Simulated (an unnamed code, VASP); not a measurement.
# SrB: VASP beside the unnamed code

INCAR

```
SYSTEM = SrB
ALGO = Normal
EDIFF = 1E-6
ENCUT = 520
GGA = PE
ISIF = 2
ISMEAR = 0
LASPH = .TRUE.
LCHARG = .FALSE.
LREAL = .FALSE.
LWAVE = .FALSE.
NBANDS = 21
NELM = 100
PREC = Accurate
SIGMA = 0.1
```

KPOINTS

```
k-points
0
G
  4 4 4
  0 0 0
```

File POSCAR:

```
SrB
1.0
    3.8461404900      0.0000000000      0.0000000000
    0.0000000000      3.8461404900      0.0000000000
    0.0000000000      0.0000000000      4.9284890800
Sr B
2 2
Direct
    0.0000000000      0.5000000000      0.2353738500
    0.5000000000      0.0000000000      0.7646261500
    0.5000000000      0.5000000000      0.0000000000
    0.0000000000      0.0000000000      0.0000000000
```

Input for the unnamed code:

```yaml
crystal:
  lattice:
    - [3.84614049, 0.0, 0.0]
    - [0.0, 3.84614049, 0.0]
    - [0.0, 0.0, 4.92848908]
  atoms:
    - { symbol: Sr, position: [0.0, 0.5, 0.23537385] }
    - { symbol: Sr, position: [0.5, 0.0, 0.76462615] }
    - { symbol: B, position: [0.5, 0.5, 0.0] }
    - { symbol: B, position: [0.0, 0.0, 0.0] }
basis:
  ecutwfc: 420
kpoints:
  mp_grid: { grid: [4, 4, 4] }
hamiltonian:
  xc: pbe
scf:
  occupations: { method: gaussian, width: 0.1 }
  lower_state_search: "off"
output:
  forces: true
  stress: true
  eigenvalues: true
```

Change from the starting cell: species swapped into the SnO type (P4/nmm, No. 129).

Alike in both runs: task single point; functional PBE; k mesh 4 × 4 × 4; occupations gaussian, width 0.1 eV; no spin polarisation.

```csv
,VASP,unnamed code
version,VASP 6.6.1,unnamed code
potentials or method,"VASP PAW PBE potentials, release 64 (Sr_sv, B)","scalar-relativistic, plane waves, PAW"
plane-wave cutoff (eV),520,420
valence electrons in the cell,26,26
```

The unnamed code gave:

| Item | Value |
| --- | --- |
| gap on the k mesh at the Fermi level (eV) | none |
| rms of the force components (eV/Å) | 3.047 |

Estimate VASP's values.

gap on the k mesh at the Fermi level (eV): none; rms of the force components (eV/Å): 3.089.

Atom by atom the forces differ by 0.042 eV/Å (rms over components). A gap of «none» marks a metal or a gap that the smearing closes. With one functional, cell and mesh, what is left measures potentials, basis and numerics.

The k mesh is coarse, so the values compare programs but aren't converged.

How long it took:

|  | VASP | unnamed code |
| --- | --- | --- |
| wall time | not given | 3.1 s |
| run on | 1 core | 1 thread |
| processor | Intel Xeon 6975P-C (Granite Rapids) | Arm Neoverse N1 |
| launch command | `mpirun -np 1 vasp_std > vasp.out` | `dft run input.yaml --threads 1 --pin off --max-ram 2560MiB --backend cpu --events-out ev --progress --plain --runs-dir out` |

Each time is that of a single run on a shared host, so it is rough. A run may also have computed things that aren't shown. The unnamed code was a development build.
